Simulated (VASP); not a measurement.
Input of a VASP 6.6.1 run:

INCAR

```
PREC     = Accurate       # precision mode
ENCUT    = 520            # plane-wave cutoff, eV
EDIFF    = 1E-6           # SCF threshold, eV
ISMEAR   = 0              # smearing method
SIGMA    = 0.05           # smearing width, eV
LREAL    = F              # projectors in reciprocal space
LASPH    = T              # aspherical terms in the spheres
NELM     = 150            # most SCF steps
ALGO     = Normal         # electronic algorithm
ISIF     = 2              # what is computed and relaxed
LWAVE    = F              # write WAVECAR
LCHARG   = F              # write CHGCAR
ISPIN    = 2              # spin polarisation
MAGMOM   = 0 0 0 0 0 0 0 0 0 0 0 0 1 # initial moments
LORBIT   = 11             # projections on sites
LDIPOL   = T            
IDIPOL   = 3            
DIPOL    = 0.5 0.5 0.300
GGA      = PE             # functional
IVDW     = 12             # dispersion correction
NBANDS   = 40             # bands
```

File KPOINTS:

```
regular mesh
0
Gamma
  6 7 1
```

POSCAR

```
HC12
1.0
    4.9311586502      0.0000000000      0.0000000000
    0.0000000000      4.0098697767      0.0000000000
    0.0000000000      0.0000000000     21.6014232414
C H
12 1
Direct
    0.2500000000      0.3776970832      0.1851729840
    0.7500000000      0.3776970832      0.1851729840
    0.0000000000      0.4720802753      0.2130426460
    0.5000000000      0.4720802753      0.2130426460
    0.0000000000      0.6609562027      0.2688143161
    0.5000000000      0.6609562027      0.2688143161
    0.2500000000      0.7503681903      0.2962457608
    0.7500000000      0.7503681903      0.2962457608
    0.2500000000      0.9412921293      0.3552728042
    0.7500000000      0.9412921293      0.3552728042
    0.0000000000      0.0234303656      0.3796705036
    0.5000000000      0.0234303656      0.3796705036
    0.0000000000      0.0234303656      0.5092915924
```

Potentials or basis: VASP PAW PBE potentials, release 64 (C, H).

Run with:

```bash
$ cat potpaw_PBE.64/C/POTCAR potpaw_PBE.64/H/POTCAR > POTCAR
$ mpirun -np 1 vasp_std > vasp.out
```

Predict the dispersion energy per atom.

-0.102 eV.

Estimate the net moment.

3.00 μB per cell.

Predict the site moments.

C +0.64, -0.02, -0.03, +0.11, +0.08, -0.05, +0.04, -0.54, +0.33 (each value once); H +0.36 μB.

Forces in eV/Å, atoms in the order of the input:
```
C    0.029  1.372  2.211
C   -0.029  1.372  2.211
C    0.000 -1.822 -3.042
C    0.000 -1.895 -3.160
C    0.000  0.397  0.882
C    0.000  0.482  1.030
C   -0.003  0.336  0.406
C    0.003  0.336  0.406
C    0.110 -0.102 -0.221
C   -0.110 -0.102 -0.221
C    0.000 -0.181  0.209
C    0.000 -0.223 -0.350
H    0.000  0.029 -0.361
```

Run time: the PBE+D3(BJ) single point behind this (13 atoms in its input) needed 47 min of wall time on one MPI rank of virtual AMD Turin. The host was shared, so the time is rough.
